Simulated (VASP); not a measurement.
A run of VASP 6.6.1 is set up as follows.

INCAR

```
PREC = Accurate ; ENCUT = 520
EDIFF = 1E-6 ; ISMEAR = 0
SIGMA = 0.05 ; LREAL = F
LASPH = T ; NELM = 80
ALGO = Normal ; ISIF = 2
LWAVE = F ; LCHARG = T
GGA = PE ; LELF = T
LVHAR = T ; NBANDS = 45
```

The input KPOINTS:

```
Automatic mesh
0
Gamma
  6 6 6
```

The input POSCAR:

```
LiNbO3
1.0
    2.5948427099      1.3295931592      4.6721811297
   -2.5948427099      1.3295931592      4.6721811297
    0.0000000000     -2.6591863183      4.6721811297
Li Nb O
2 2 6
Direct
    0.2816289705      0.2816289705      0.2816289705
    0.7816289705      0.7816289705      0.7816289705
    0.0004207091      0.0004207091      0.0004207091
    0.5004207091      0.5004207091      0.5004207091
    0.1105883052      0.3579662670      0.7210657481
    0.7210657481      0.1105883052      0.3579662670
    0.3579662670      0.7210657481      0.1105883052
    0.2210657481      0.8579662670      0.6105883052
    0.8579662670      0.6105883052      0.2210657481
    0.6105883052      0.2210657481      0.8579662670
```

Potentials or basis: VASP PAW PBE potentials, release 64 (Li_sv, Nb_sv, O).

Run with:

```sh
$ cat potpaw_PBE.64/Li_sv/POTCAR potpaw_PBE.64/Nb_sv/POTCAR potpaw_PBE.64/O/POTCAR > POTCAR
$ mpirun -np 1 vasp_std > vasp.out
```

Predict the largest force.

3.559 eV/Å.

Predict the band gap on the k mesh.

3.81 eV, indirect (the least direct gap lies 3.2 meV higher).

Forces on the atoms (eV/Å):
```
Li  -0.103  0.336  0.114
Li   0.103  0.336  0.114
Nb   2.589 -1.270 -2.086
Nb  -2.589 -1.270 -2.086
O   -2.000  2.481  1.015
O   -1.364 -2.359  1.166
O    0.432  0.812 -0.208
O   -0.432  0.812 -0.208
O    2.000  2.481  1.015
O    1.364 -2.359  1.166
```

Caveat: the cell differs from its parent crystal (strain -0.1125 x Voigt [0, 1, 0, 0, 0, 0]); forces of over 1 eV/Å act on the atoms, so gaps and moduli don't describe the material at rest. A k mesh can miss the band edges.

The PBE single point behind this (10 atoms in its input) took 8.7 min (wall time) on one MPI rank of Intel Xeon 6975P-C. The host was shared with other jobs, which can slow a run.
